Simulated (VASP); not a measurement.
The system is SrCl2.

```
Sr Cl
1.0
     0.00000    3.49765    3.49765
     3.49765    0.00000    3.49765
     3.49765    3.49765    0.00000
Sr Cl
1 2
Cartesian
  0.0000 0.0000 0.0000
  1.7488 1.7488 1.7488
  5.2465 5.2465 5.2465
```

Base run:

| Quantity | Value |
| --- | --- |
| Program | VASP 6.6.1 |
| Functional | PBE |
| Potentials or basis | VASP PAW PBE potentials, release 64 (Sr_sv, Cl) |
| Cutoff | 520 eV |
| k mesh | 4 × 4 × 4 |
| Occupations | gaussian, width 0.01 eV |
| Spin | no spin polarisation |

Its results: band gap on the k mesh 5.31 eV (least direct gap 5.51 eV); pressure 0.8 GPa.

Problem. After a change of settings the same cell gave: band gap on the k mesh 4.86 eV (least direct gap 5.15 eV); pressure -3.0 GPa. Which change was it?
A. functional from PBE to r2SCAN
B. functional from PBE to LDA; potentials or basis from VASP PAW PBE potentials, release 64 (Sr_sv, Cl) to VASP PAW LDA potentials, release 64 (Sr_sv, Cl)
C. further incar settings from ALGO = Normal; EDIFF = 1e-07; NBANDS = 19 to ALGO = Normal; EDIFF = 1e-06; NBANDS = 19
D. k mesh from 4 × 4 × 4 to 6 × 6 × 6; further incar settings from ALGO = Normal; EDIFF = 1e-07; NBANDS = 19 to ALGO = Normal; EDIFF = 1e-06; NBANDS = 19

Solution. B.

Time and hardware: 6 timed runs behind this (inputs of 3 atoms) needed 19 s to 25 min of wall time each (median 33 s), on one MPI rank of Intel Xeon Platinum 8375C (Ice Lake). Of these: LDA single point, 19 s; PBE single point (3 runs), 23 to 42 s each; r2SCAN single point, 1.8 min. Launch command: `mpirun -np 1 vasp_std > vasp.out`. This isn't a like-for-like benchmark. The hosts were shared with other jobs.
